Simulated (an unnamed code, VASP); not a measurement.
Two plane-wave programs on AgAs2

File INCAR:

```
SYSTEM = AgAs2
ALGO = Normal ; EDIFF = 1E-6
ENCUT = 500 ; GGA = PE
GGA_COMPAT = .FALSE. ; ISIF = 2
ISMEAR = 0 ; LASPH = .TRUE.
LCHARG = .TRUE. ; LELF = .TRUE.
LREAL = .FALSE. ; LVHAR = .TRUE.
LWAVE = .FALSE. ; NBANDS = 18
NELM = 120 ; PREC = Accurate
SIGMA = 0.1
```

Contents of KPOINTS:

```
k-points
0
G
  6 6 4
  0 0 0
```

The input POSCAR:

```
AgAs2
1.0
    3.9433024715      0.0000000000      0.0000000000
   -1.9716512357      3.4150001151      0.0000000000
    0.0000000000      0.0000000000      4.2577186154
Ag As
1 2
Direct
    0.0000000000      0.0000000000      0.0000000000
    0.3333333333      0.6666666667      0.5000000000
    0.6666666667      0.3333333333      0.5000000000
```

Input for the unnamed code:

```yaml
crystal:
  lattice:
    - [3.9433024715, 0.0, 0.0]
    - [-1.9716512357, 3.4150001151, 0.0]
    - [0.0, 0.0, 4.2577186154]
  atoms:
    - { symbol: Ag, position: [0.0, 0.0, 0.0] }
    - { symbol: As, position: [0.3333333333, 0.6666666667, 0.5] }
    - { symbol: As, position: [0.6666666667, 0.3333333333, 0.5] }
basis:
  ecutwfc: 420
kpoints:
  mp_grid: { grid: [6, 6, 4] }
hamiltonian:
  xc: pbe
scf:
  occupations: { method: gaussian, width: 0.1 }
  lower_state_search: "off"
output:
  forces: true
  stress: true
  eigenvalues: true
```

Alike in both runs: task single point; functional PBE; k mesh 6 × 6 × 4; occupations gaussian, width 0.1 eV; no spin polarisation.

|  | VASP | unnamed code |
| --- | --- | --- |
| version | VASP 6.6.1 | unnamed code |
| potentials or method | VASP PAW PBE potentials, release 64 (Ag, As) | scalar-relativistic, plane waves, PAW |
| plane-wave cutoff (eV) | 500 | 420 |
| valence electrons in the cell | 21 | 49 |

The unnamed code gave:

```
gap on the k mesh at the Fermi level (eV)                     : none
pressure (GPa)                                                : 25.1
traceless stress, the component that is largest in VASP (GPa) : -23.33
```

Which values does VASP return?

gap on the k mesh at the Fermi level (eV): none; pressure (GPa): 25.8; traceless stress, the component that is largest in VASP (GPa): -23.88.

A gap of «none» marks a metal or a gap that the smearing closes. VASP's potentials hold 21 valence electrons a cell and the unnamed code's 49, so a difference there can come from the potentials and not from the codes.

The k mesh is coarse, so the values compare programs but aren't converged.

Cost of the runs:

- unnamed code: 1 s of wall time on 1 thread of an Intel Xeon 6975P-C (Granite Rapids), started by `dft run input.yaml --threads 1 --pin off --max-ram 2560MiB --backend cpu --events-out ev --progress --plain --runs-dir out`.

Each run was timed once on a shared host, so it is rough. A time includes anything else that the run computed. The unnamed code was a development build.
